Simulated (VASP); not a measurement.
# InP (P1) in VASP: notebook

Runs on InP. Level: PBE. Tasks: single point.

All numbers are computed with VASP 6.6.1; they aren't measurements. Logs are shortened: lines on timing, memory, paths and dates and some standing lists are left out, and cuts for length are marked.

**1. The cell of the first run**

The typed cell holds 2 atoms: a = 4.144 Å, b = 4.144 Å, c = 4.144 Å, α = 60.00°, β = 60.00°, γ = 60.00°.

**2. Single point, PBE**

INCAR

```
PREC = Accurate
ENCUT = 500
EDIFF = 1E-6
ISMEAR = 1
SIGMA = 0.1
LREAL = False
LASPH = True
NELM = 120
ALGO = Normal
ISIF = 2
LWAVE = False
LCHARG = False
GGA = PE
NBANDS = 16
GGA_COMPAT = False
```

KPOINTS

```
regular mesh
0
Gamma
  3 3 3
```

POSCAR

```
InP
1.0
    0.0000000000      2.9305000000      2.9305000000
    2.9305000000      0.0000000000      2.9305000000
    2.9305000000      2.9305000000      0.0000000000
In P
1 1
Direct
    0.0026386731      0.0013675496     -0.0049906542
    0.2402183556      0.2449304402      0.2685003901
```

Potentials or basis: VASP PAW PBE potentials, release 64 (In_d, P).

The run is started by

```bash
cat potpaw_PBE.64/In_d/POTCAR potpaw_PBE.64/P/POTCAR > POTCAR
mpirun -np 1 vasp_std > vasp.out
```

OUTCAR:

```text
PREC = Accurate
   ENCUT = 500
   EDIFF = 1E-6
   ISMEAR = 1
   LREAL = False
   LASPH = True
   NELM = 120
   ISIF = 2
   GGA = PE

 ion  position               nearest neighbor table
   1  0.003  0.001  0.995-   2 2.46   2 2.55   2 2.56   2 2.58
   2  0.240  0.245  0.269-   1 2.46   1 2.55   1 2.56   1 2.58

  LATTYP: Found a face centered cubic cell.
 ALAT       =     5.8610000000

  Lattice vectors:

 A1 = (   0.0000000000,   2.9305000000,   2.9305000000)
 A2 = (   2.9305000000,   0.0000000000,   2.9305000000)
 A3 = (   2.9305000000,   2.9305000000,   0.0000000000)

Analysis of symmetry for initial positions (statically):
=====================================================================
 Subroutine PRICEL returns:
 Original cell was already a primitive cell.

 Routine SETGRP: Setting up the symmetry group for a
 face centered cubic supercell.

 Subroutine GETGRP returns: Found  1 space group operations
 (whereof  1 operations were pure point group operations)
 out of a pool of 48 trial point group operations.

The static configuration has the point symmetry C_1 .

Analysis of symmetry for dynamics (positions and initial velocities):
=====================================================================
 Subroutine PRICEL returns:
 Original cell was already a primitive cell.

 Routine SETGRP: Setting up the symmetry group for a
 face centered cubic supercell.

 Subroutine GETGRP returns: Found  1 space group operations
 (whereof  1 operations were pure point group operations)
 out of a pool of 48 trial point group operations.

The dynamic configuration has the point symmetry C_1 .

 Subroutine INISYM returns: Found  1 space group operations
 (whereof  1 operations are pure point group operations),
 and found     1 'primitive' translations

----------------------------------------------------------------------------------------

                                     Primitive cell

  volume of cell :      50.3333

  direct lattice vectors                    reciprocal lattice vectors
     0.000000000  2.930500000  2.930500000    -0.170619348  0.170619348  0.170619348
     2.930500000  0.000000000  2.930500000     0.170619348 -0.170619348  0.170619348
     2.930500000  2.930500000  0.000000000     0.170619348  0.170619348 -0.170619348

  length of vectors
     4.144352845  4.144352845  4.144352845     0.295521380  0.295521380  0.295521380

  position of ions in fractional coordinates (direct lattice)
     0.002638673  0.001367550  0.995009346
     0.240218356  0.244930440  0.268500390

  ion indices of the primitive-cell ions
   primitive index   ion index
                 1           1
                 2           2

----------------------------------------------------------------------------------------

 KPOINTS: regular mesh

Automatic generation of k-mesh.
 Grid dimensions read from file:
 generate k-points for:    3    3    3

 Generating k-lattice:

  Cartesian coordinates                     Fractional coordinates (reciprocal lattice)
    -0.056873116  0.056873116  0.056873116     0.333333333  0.000000000  0.000000000
     0.056873116 -0.056873116  0.056873116     0.000000000  0.333333333  0.000000000
     0.056873116  0.056873116 -0.056873116     0.000000000  0.000000000  0.333333333

  Length of vectors
     0.098507127  0.098507127  0.098507127

  Shift w.r.t. Gamma in fractional coordinates (k-lattice)
     0.000000000  0.000000000  0.000000000

 Subroutine IBZKPT returns following result:
 ===========================================

 Found     14 irreducible k-points:

 Following reciprocal coordinates:
            Coordinates               Weight
  0.000000  0.000000  0.000000      1.000000
  0.333333  0.000000  0.000000      2.000000
  0.000000  0.333333  0.000000      2.000000
  0.000000  0.000000  0.333333      2.000000
  0.333333  0.333333  0.333333      2.000000
  0.333333  0.333333  0.000000      2.000000
  0.000000  0.333333  0.333333      2.000000
  0.333333  0.000000  0.333333      2.000000
 -0.333333  0.333333  0.000000      2.000000
  0.000000 -0.333333  0.333333      2.000000
  0.333333  0.000000 -0.333333      2.000000
  0.333333  0.333333 -0.333333      2.000000
 -0.333333  0.333333 -0.333333      2.000000
  0.333333 -0.333333 -0.333333      2.000000
   k-points           NKPTS =     14   k-points in BZ     NKDIM =     14   number of bands    NBANDS=     16
   number of dos      NEDOS =    301   number of ions     NIONS =      2
   total plane-waves  NPLWV =  27000
   dimension x,y,z NGX =    30 NGY =   30 NGZ =   30
   dimension x,y,z NGXF=    60 NGYF=   60 NGZF=   60
   ions per type =               1   1
   NGX,Y,Z   is equivalent  to a cutoff of  12.03, 12.03, 12.03 a.u.
   NGXF,Y,Z  is equivalent  to a cutoff of  24.07, 24.07, 24.07 a.u.
 SYSTEM =  unknown system
   PREC   = accura    normal or accurate (medium, high low for compatibility)
   ISTART =      0    job   : 0-new  1-cont  2-samecut
   ICHARG =      2    charge: 1-file 2-atom 10-const
   ISPIN  =      1    spin polarized calculation?
   LNONCOLLINEAR =      F non collinear calculations
   LSORBIT =      F    spin-orbit coupling
   LASPH  =      T    aspherical Exc in radial PAW
   ENCUT  =  500.0 eV  36.75 Ry    6.06 a.u.   7.56  7.56  7.56*2*pi/ulx,y,z
   NELM   =    120;   NELMIN=  2; NELMDL= -5     # of ELM steps
   EDIFF  = 0.1E-05   stopping-criterion for ELM
   LREAL  =      F    real-space projection
   EDIFFG = 0.1E-04   stopping-criterion for IOM
   NSW    =      0    number of steps for IOM
   IBRION =     -1    ionic relax: 0-MD 1-quasi-New 2-CG
   NFREE  =      0    steps in history (QN), initial steepest desc. (CG)
   ISIF   =      2    stress and relaxation
   ISYM   =      2    0-nonsym 1-usesym 2-fastsym
   POTIM  = 0.5000    time-step for ionic-motion
   TEBEG  =    0.0;   TEEND  =   0.0 temperature during run
   PSTRESS=    0.0 pullay stress
   NELECT =      18.0000    total number of electrons
   NUPDOWN=      -1.0000    fix difference up-down
   EMIN   =  10.00;   EMAX   =-10.00  energy-range for DOS
   EFERMI =   0.00;   METHOD = LEGACY
   ISMEAR =     1;   SIGMA  =   0.10  broadening in eV -4-tet -1-fermi 0-gaus
   EFERMI_NEDOS =   21; number of points for ismear=-14 and -15
   IALGO  =     38    algorithm
   IMIX   =      4    mixing-type and parameters
     AMIX     =   0.40;   BMIX     =  1.00
     AMIX_MAG =   1.60;   BMIX_MAG =  1.00
  volume/ion in A,a.u.               =      25.17       169.83
  Fermi-wavevector in a.u.,A,eV,Ry     =   1.162021  2.195901 18.371846  1.350293
  Thomas-Fermi vector in A             =   2.298587
   LORBIT       =      0    0 simple, 1 ext, 2 COOP (PROOUT), +10 PAW based schemes
   GGA     = PE    functional components
   LHFCALC =     F    Hartree Fock is set to
   AEXX    =    0.0000 exact exchange contribution
   IVDW    =     0    specifies the selected vdW correction
   LEPSILON=     F    determine dielectric tensor
   LRPA    =     F    only Hartree local field effects (RPA)
 non-spin polarized calculation
 Methfessel and Paxton  Order N= 1 SIGMA  =   0.10
  energy-cutoff  :      500.00
  volume of cell :       50.33
 maximum number of plane-waves:      1283
 NGX is ok and might be reduce to    30
   NGX = 15   NGY = 15   NGZ = 15

 number of electron      18.0000003 magnetization

 Free energy of the ion-electron system (eV)
  ---------------------------------------------------
  ext. energy  EPLUGINS =         0.00000000
  ---------------------------------------------------
  free energy    TOTEN  =        -7.95301714 eV

  energy without entropy =       -7.95349030  energy(sigma->0) =       -7.95317486

 E-fermi :   5.4897     XC(G=0):  -9.2254

 val. band max:        5.4178872744   @ k =   0.0000   0.0000   0.0000
 cond. band min:       5.9915621947   @ k =   0.0000   0.0000   0.0000
 fundamental gap:      0.5736749203
 Fermi energy:         5.4896811368

 k-point     1 :       0.0000    0.0000    0.0000
  band No.  band energies     occupation
      1      -9.0439      2.00000
      2      -9.0067      2.00000
      3      -9.0028      2.00000
      4      -8.8687      2.00000
      5      -8.8684      2.00000
      6      -6.2164      2.00000
[... 8 lines left out ...]
     15      14.6874      0.00000
     16      14.6899      0.00000

 k-point     2 :       0.3333    0.0000    0.0000
  band No.  band energies     occupation
      1      -9.1019      2.00000
      2      -8.9971      2.00000
      3      -8.9804      2.00000
      4      -8.8620      2.00000
      5      -8.8602      2.00000
      6      -5.1122      2.00000
[... 8 lines left out ...]
     15      14.3267      0.00000
     16      14.4616      0.00000

 k-point     3 :       0.0000    0.3333    0.0000
  band No.  band energies     occupation
      1      -9.1035      2.00000
      2      -8.9955      2.00000
      3      -8.9774      2.00000
      4      -8.8623      2.00000
      5      -8.8600      2.00000
      6      -5.1043      2.00000
[... 8 lines left out ...]
     15      14.3036      0.00000
     16      14.4554      0.00000

 k-point     4 :       0.0000    0.0000    0.3333
  band No.  band energies     occupation
      1      -9.1201      2.00000
      2      -8.9709      2.00000
      3      -8.9684      2.00000
      4      -8.8624      2.00000
      5      -8.8620      2.00000
      6      -5.0628      2.00000
[... 8 lines left out ...]
     15      14.2550      0.00000
     16      14.2950      0.00000
[... 134 lines left out ...]
 k-point    12 :       0.3333    0.3333   -0.3333
  band No.  band energies     occupation
      1      -9.1548      2.00000
      2      -8.9602      2.00000
      3      -8.9251      2.00000
      4      -8.8835      2.00000
      5      -8.8570      2.00000
      6      -3.9400      2.00000
[... 8 lines left out ...]
     15      14.5334      0.00000
     16      18.4164      0.00000

 k-point    13 :      -0.3333    0.3333   -0.3333
  band No.  band energies     occupation
      1      -9.1533      2.00000
      2      -8.9537      2.00000
      3      -8.9425      2.00000
      4      -8.8808      2.00000
      5      -8.8565      2.00000
      6      -3.9931      2.00000
[... 8 lines left out ...]
     15      14.4519      0.00000
     16      18.4208      0.00000

 k-point    14 :       0.3333   -0.3333   -0.3333
  band No.  band energies     occupation
      1      -9.1540      2.00000
      2      -8.9530      2.00000
      3      -8.9442      2.00000
      4      -8.8810      2.00000
      5      -8.8561      2.00000
      6      -4.0032      2.00000
[... 8 lines left out ...]
     15      14.4277      0.00000
     16      18.4282      0.00000

------------------------ aborting loop because EDIFF is reached ----------------------------------------

  FORCE on cell =-STRESS in cart. coord.  units (eV):
  Direction    XX          YY          ZZ          XY          YZ          ZX
  --------------------------------------------------------------------------------------
  -------------------------------------------------------------------------------------
  Total        1.3578238      1.3658946      1.3547290      0.5048067     -0.4634591     -0.3337908
  in kB       43.2213999     43.4783052     43.1228892     16.0686907    -14.7525418    -10.6250211
  external PRESSURE =      43.2741981 kB  Pullay stress =       0.0000000 kB

 VOLUME and BASIS-vectors are now :
 -----------------------------------------------------------------------------
  energy-cutoff  :      500.00
  volume of cell :       50.33
      direct lattice vectors                 reciprocal lattice vectors
     0.000000000  2.930500000  2.930500000    -0.170619348  0.170619348  0.170619348
     2.930500000  0.000000000  2.930500000     0.170619348 -0.170619348  0.170619348
     2.930500000  2.930500000  0.000000000     0.170619348  0.170619348 -0.170619348

 POSITION                                       TOTAL-FORCE (eV/Angst)
 -----------------------------------------------------------------------------------
      2.91988      2.92361      0.01174         0.468702      0.355351     -0.506350
      1.50461      1.49080      1.42173        -0.468702     -0.355351      0.506350
 -----------------------------------------------------------------------------------
    total drift:                                0.000222      0.000125     -0.000244

  FREE ENERGIE OF THE ION-ELECTRON SYSTEM (eV)
  ---------------------------------------------------
  free  energy   TOTEN  =        -7.9530171376 eV

  energy  without entropy=       -7.9534902998  energy(sigma->0) =       -7.95317486
```

It took 6.4 s on 1 thread of Intel Xeon 6975P-C (Granite Rapids), shared host; peak memory 0.16 GiB.

What came out:

- Free energy: -7.9530 eV
- Pressure: 4.3 GPa
- Largest force: 0.776 eV/Å
- Band gap on the k mesh: 0.57 eV, direct

Forces on the atoms (eV/Å):
```
In   0.469  0.355 -0.506
P   -0.469 -0.355  0.506
```

Caveat: the k points lie up to 0.62 Å⁻¹ apart; spin-orbit coupling is left out, which moves the levels of the heavy elements.

[end of part 1 of 2]
